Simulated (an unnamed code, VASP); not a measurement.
## Nb in VASP and in the unnamed code

```
CELL_PARAMETERS angstrom
0.00000 2.95309 2.95309
2.95309 0.00000 2.95309
2.95309 2.95309 0.00000
ATOMIC_POSITIONS crystal
Nb 0.12500 0.12500 0.12500
Nb 0.87500 0.87500 0.87500
```

Alike in both runs: task single point; functional LDA; k mesh 11 × 11 × 11; occupations fermi-dirac, width 0.1 eV; no spin polarisation.

|  | VASP | unnamed code |
| --- | --- | --- |
| version | VASP 6.6.1 | unnamed code |
| potentials or method | VASP PAW LDA potentials, release 64 (Nb_sv), cutoff 520 eV | plane waves (420 eV) with PAW, scalar-relativistic |
| valence electrons in the cell | 26 | 26 |

```tsv
	VASP	unnamed code	unnamed code less VASP
pressure (GPa)	-5.2	-5.3	0.00
```

LDA's correlation is that of Perdew and Zunger in VASP and of Perdew and Wang (1992) in the unnamed code.

Run times:

- unnamed code: 1.2 s of wall time on 2 threads of an Arm Neoverse V1.

Each time is that of a single run on a host shared with other jobs, which can slow it. A run may also have computed things that aren't shown. The unnamed code was a development build.
